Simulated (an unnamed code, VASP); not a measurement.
**GaAuC2N2 in VASP and in the unnamed code**

```
Ga C Au N
1.0
    -1.56200    2.68073    5.22966
     1.56200   -2.68073    5.22966
     1.56200    2.68073   -5.22966
Ga C Au N
1 2 1 2
Direct
  0.00000 0.00000 0.00000
  0.20026 0.20026 0.00000
  0.79974 0.79974 0.00000
  0.50000 0.50000 0.00000
  0.31201 0.31201 0.00000
  0.68799 0.68799 0.00000
```

Alike in both runs: functional PBE; k mesh 6 × 6 × 6; occupations gaussian, width 0.1 eV; no spin polarisation.

The unnamed code relaxed the structure, and its values are those at the end. VASP's run is a single point on that final structure, the one shown.

|  | VASP | unnamed code |
| --- | --- | --- |
| version | VASP 6.6.1 | unnamed code |
| potentials or method | VASP PAW PBE potentials, release 64 (Ga_d, C, Au, N) | scalar-relativistic, plane waves, PAW |
| plane-wave cutoff (eV) | 520 | 420 |
| valence electrons in the cell | 42 | 50 |

|  | VASP | unnamed code | unnamed code less VASP |
| --- | --- | --- | --- |
| gap on the k mesh at the Fermi level (eV) | none | none | - |
| pressure (GPa) | 0.4 | 0.0 | -0.38 |
| rms of the force components (eV/Å) | 0.171 | 0.011 | -0.1599 |

A gap of «none» marks a metal or a gap that the smearing closes. One of these differences is far larger than is usual between the two programs; its cause wasn't traced. VASP's potentials hold 42 valence electrons a cell and the unnamed code's 50, so a difference there can come from the potentials and not from the codes.

The k mesh is coarse, so the values compare programs but aren't converged. Neither program's run includes spin-orbit coupling. Noted on VASP's run: the standard files for N, O and F lose accuracy on very short bonds.

How long it took:

|  | VASP | unnamed code |
| --- | --- | --- |
| wall time | not given | 23 s |
| run on | 1 core | 1 thread |
| processor | virtual AMD Turin | Intel Xeon Platinum 8488C (Sapphire Rapids) |
| launch command | `mpirun -np 1 vasp_std > vasp.out` | `dft run input.yaml --threads 1 --pin off --max-ram 2560MiB --backend cpu --events-out ev --progress --plain --runs-dir out` |

Each time is that of a single run on a host shared with other jobs, which can slow it. The unnamed code's time covers its whole relaxation, of 4 steps. The unnamed code was a development build. These times show the scale of the cost.
